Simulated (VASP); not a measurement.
TePb:

```xyz
2
Lattice="0.0000 3.2679 3.2679 3.2679 0.0000 3.2679 3.2679 3.2679 0.0000" Properties=species:S:1:pos:R:3 pbc="T T T"
Te    3.2679    3.2679    3.2679
Pb    0.0000    0.0000    0.0000
```

Base run:

* Program: VASP 6.6.1
* Functional: r2SCAN
* Potentials or basis: VASP PAW PBE potentials, release 64 (Te, Pb_d)
* Cutoff: 550 eV
* k mesh: 6 × 6 × 6
* Occupations: gaussian, width 0.01 eV
* Spin: no spin polarisation

Its results: band gap on the k mesh 1.09 eV; pressure 0.0 GPa.

**Question.** The run is repeated on the same cell with these changes: functional from r2SCAN to HSE06; cutoff from 550 eV to 400 eV; k mesh from 6 × 6 × 6 to 4 × 4 × 4. What comes out?

**Answer.** Band gap on the k mesh 1.17 eV; pressure -0.5 GPa.

Several settings changed at once.

Caveats: the PAW data sets were made with another functional, which shifts forces and pressure a little; spin-orbit coupling is left out, which moves the levels of the heavy elements.

A k mesh can miss the band edges.

Wall times with 2 atoms in the input: r2SCAN single point, 2.8 min; HSE06 single point, 16 min. They ran on one MPI rank of Intel Xeon 8259CL. Launch command: `mpirun -np 1 vasp_std > vasp.out`. Each time covers all that its run computed. The hosts were shared with other jobs, which can slow a run.
